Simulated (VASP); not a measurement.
# LiGaI2 in VASP: a series of runs, part 2 of 2

VASP 6.6.1. The steps go on from the part before.

## Step 3: Relaxation of cell and atoms, PBE

Contents of INCAR:

```
PREC = Accurate ; ENCUT = 600
EDIFF = 1E-6 ; ISMEAR = 0
SIGMA = 0.02 ; LREAL = F
LASPH = T ; NELM = 80
ALGO = Normal ; ISIF = 3
LWAVE = F ; LCHARG = F
GGA = PE ; IBRION = 2
NSW = 100 ; EDIFFG = -0.01
```

Contents of KPOINTS:

```
regular mesh
0
Gamma
  6 6 6
```

Contents of POSCAR:

```
LiGaI2
1.0
    2.2030871331      1.2719529493      7.5848071555
   -2.2030871331      1.2719529493      7.5848071555
    0.0000000000     -2.5439058987      7.5848071555
Li Ga I
1 1 2
Direct
    0.5000000000      0.5000000000      0.5000000000
    0.0000000000      0.0000000000      0.0000000000
    0.7599084654      0.7599084654      0.7599084654
    0.2400915346      0.2400915346      0.2400915346
```

Potentials or basis: VASP PAW PBE potentials, release 64 (Li_sv, Ga_d, I).

Started as:

```console
> cat potpaw_PBE.64/Li_sv/POTCAR potpaw_PBE.64/Ga_d/POTCAR potpaw_PBE.64/I/POTCAR > POTCAR
> mpirun -np 1 vasp_std > vasp.out
```

OUTCAR:

```text
PREC = Accurate
   ENCUT = 600
   EDIFF = 1E-6
   ISMEAR = 0
   LREAL = F
   LASPH = T
   NELM = 80
   ISIF = 3
   GGA = PE
   IBRION = 2
   NSW = 100
   EDIFFG = -0.01

 ion  position               nearest neighbor table
   1  0.500  0.500  0.500-   4 3.04   3 3.04   4 3.04   4 3.04   3 3.04   3 3.04
   2  0.000  0.000  0.000-
   3  0.760  0.760  0.760-   1 3.04   1 3.04   1 3.04
   4  0.240  0.240  0.240-   1 3.04   1 3.04   1 3.04

  LATTYP: Found a trigonal (rhomboedric) cell.
 ALAT       =     8.0000473003
 COS(alpha) =     0.8483270149

  Lattice vectors:

 A1 = (   2.2030871331,   1.2719529493,   7.5848071555)
 A2 = (  -2.2030871331,   1.2719529493,   7.5848071555)
 A3 = (   0.0000000000,  -2.5439058987,   7.5848071555)

Analysis of symmetry for initial positions (statically):
=====================================================================
 Subroutine PRICEL returns:
 Original cell was already a primitive cell.

 Routine SETGRP: Setting up the symmetry group for a
 trigonal (rhombohedral) supercell.

 Subroutine GETGRP returns: Found 12 space group operations
 (whereof 12 operations were pure point group operations)
 out of a pool of 12 trial point group operations.

The static configuration has the point symmetry D_3d.

Analysis of symmetry for dynamics (positions and initial velocities):
=====================================================================
 Subroutine PRICEL returns:
 Original cell was already a primitive cell.

 Routine SETGRP: Setting up the symmetry group for a
 trigonal (rhombohedral) supercell.

 Subroutine GETGRP returns: Found 12 space group operations
 (whereof 12 operations were pure point group operations)
 out of a pool of 12 trial point group operations.

The dynamic configuration has the point symmetry D_3d.

 Subroutine INISYM returns: Found 12 space group operations
 (whereof 12 operations are pure point group operations),
[... 122 lines left out ...]
  Fermi-wavevector in a.u.,A,eV,Ry     =   1.010607  1.909771 13.895998  1.021327
  Thomas-Fermi vector in A             =   2.143607
   LORBIT       =      0    0 simple, 1 ext, 2 COOP (PROOUT), +10 PAW based schemes
   GGA     = PE    functional components
   LHFCALC =     F    Hartree Fock is set to
   AEXX    =    0.0000 exact exchange contribution
   IVDW    =     0    specifies the selected vdW correction
   LEPSILON=     F    determine dielectric tensor
   LRPA    =     F    only Hartree local field effects (RPA)
 conjugate gradient relaxation of ions
 non-spin polarized calculation
 Gauss-broadening in eV      SIGMA  =   0.02
  energy-cutoff  :      600.00
  volume of cell :      127.53
 maximum number of plane-waves:      4291
   NGX = 31   NGY = 31   NGZ = 31

--------------------------------------- Ionic step        1  -------------------------------------------

 number of electron      30.0000002 magnetization

 Free energy of the ion-electron system (eV)
  ---------------------------------------------------
  ext. energy  EPLUGINS =         0.00000000
  ---------------------------------------------------
  free energy    TOTEN  =       -10.90713626 eV

  energy without entropy =      -10.90713626  energy(sigma->0) =      -10.90713626

------------------------ aborting loop because EDIFF is reached ----------------------------------------

  FORCE on cell =-STRESS in cart. coord.  units (eV):
  Direction    XX          YY          ZZ          XY          YZ          ZX
  --------------------------------------------------------------------------------------
  -------------------------------------------------------------------------------------
  Total        0.1418383      0.1418383     -0.1223448     -0.0000000      0.0000000      0.0000000
  in kB        1.7819918      1.7819918     -1.5370837     -0.0000000      0.0000000      0.0000000
  external PRESSURE =       0.6756333 kB  Pullay stress =       0.0000000 kB
[... 215 lines left out ...]
--------------------------------------- Ionic step        7  -------------------------------------------

 number of electron      30.0000000 magnetization

 Free energy of the ion-electron system (eV)
  ---------------------------------------------------
  ext. energy  EPLUGINS =         0.00000000
  ---------------------------------------------------
  free energy    TOTEN  =       -10.90960411 eV

  energy without entropy =      -10.90960411  energy(sigma->0) =      -10.90960411

 E-fermi :   2.9512     XC(G=0):  -8.1952

 val. band max:        2.7616413864   @ k =   0.5000   0.5000   0.5000
 cond. band min:       4.8126277428   @ k =   0.5000   0.5000   0.0000
 fundamental gap:      2.0509863564
 Fermi energy:         2.9512196341

 k-point     1 :       0.0000    0.0000    0.0000
  band No.  band energies     occupation
      1     -43.7263      2.00000
      2     -11.5004      2.00000
      3     -11.5004      2.00000
      4     -11.4927      2.00000
      5     -11.4923      2.00000
      6     -11.4923      2.00000
[... 505 lines left out ...]
      6     -11.4884      2.00000
[... 11 lines left out ...]
     18       6.4669      0.00000
     19       7.8164      0.00000

 [... further k-points ...]
[... 5 lines left out ...]
  --------------------------------------------------------------------------------------
  -------------------------------------------------------------------------------------
  Total        0.0133005      0.0133005      0.0070478     -0.0000000     -0.0000000      0.0000000
  in kB        0.1661380      0.1661380      0.0880343     -0.0000000     -0.0000000      0.0000000
  external PRESSURE =       0.1401035 kB  Pullay stress =       0.0000000 kB
[... 19 lines left out ...]
  FREE ENERGIE OF THE ION-ELECTRON SYSTEM (eV)
  ---------------------------------------------------
  free  energy   TOTEN  =       -10.9096041141 eV

  energy  without entropy=      -10.9096041141  energy(sigma->0) =      -10.90960411

 reached required accuracy - stopping structural energy minimisation
```

OSZICAR:

```text
N       E                     dE             d eps       ncg     rms          rms(c)
DAV:   1     0.199318693021E+03    0.19932E+03   -0.14520E+04  1232   0.182E+03
DAV:   2     0.121482315569E+02   -0.18717E+03   -0.18106E+03  1505   0.362E+02
DAV:   3    -0.825881608785E+01   -0.20407E+02   -0.20038E+02  1473   0.107E+02
[... 52 lines left out ...]
DAV:   1    -0.109097882668E+02   -0.20542E-03   -0.41718E-03  1264   0.639E-01    0.807E-02
DAV:   2    -0.109096480128E+02    0.14025E-03   -0.35736E-04  1415   0.228E-01    0.401E-02
DAV:   3    -0.109096060884E+02    0.41924E-04   -0.94585E-05  1411   0.922E-02    0.142E-02
DAV:   4    -0.109096047738E+02    0.13147E-05   -0.65036E-06  1331   0.236E-02    0.114E-02
DAV:   5    -0.109096041141E+02    0.65971E-06   -0.84537E-07   716   0.119E-02
   7 F= -.10909604E+02 E0= -.10909604E+02  d E =-.327475E-03
```

Run time: 25 min. Hardware: 1 thread of Oxide Virtual Turin-like, shared host; peak memory 0.64 GiB.

Results:

- Free energy: -10.9096 eV
- Relaxed volume: 32.07 Å³/atom
- Relaxed cell: a = 7.922 Å, b = 7.922 Å, c = 7.922 Å, α = 32.59°, β = 32.59°, γ = 32.59°
- Space group after relaxing (to 0.05 Å): R-3m (No. 166)
- Energy gained by relaxing: 0.6 meV/atom
- Ionic steps: 7
- Pressure after relaxing: 0.0 GPa
- Largest force after relaxing: 0.008 eV/Å
- Band gap on the k mesh: 2.05 eV, indirect (least direct gap 2.35 eV)

Forces on the atoms (eV/Å):
```
Li   0.000  0.000  0.000
Ga   0.000  0.000  0.000
I    0.000  0.000 -0.008
I    0.000  0.000  0.008
```

The path:
| step | energy change (eV) | largest force (eV/Å) | pressure (GPa) | volume (Å³) |
| --- | --- | --- | --- | --- |
| 1 | 0.0000 | 0.0323 | 0.07 | 127.53 |
| 2 | -0.0007 | 0.0297 | 0.03 | 127.77 |
| 3 | -0.0017 | 0.0241 | -0.02 | 128.30 |
| 4 | -0.0020 | 0.0130 | -0.16 | 129.34 |
| 5 | -0.0021 | 0.0178 | -0.09 | 128.88 |
| 6 | -0.0024 | 0.0102 | -0.01 | 128.38 |
| 7 | -0.0025 | 0.0084 | 0.01 | 128.27 |

Final structure:
```
Li Ga I
1.0
     2.22278    1.28332    7.49419
    -2.22278    1.28332    7.49419
     0.00000   -2.56665    7.49419
Li Ga I
1 1 2
Cartesian
  0.0000 0.0000 11.2413
  0.0000 0.0000 0.0000
  0.0000 0.0000 17.0733
  0.0000 0.0000 5.4093
```

Caveat: the cutoff is under 1.25 times the usual one of these potentials, so pressure, stress and relaxed cells hold a basis-set (Pulay) error; spin-orbit coupling is left out, which moves the levels of the heavy elements. A k mesh can miss the band edges.
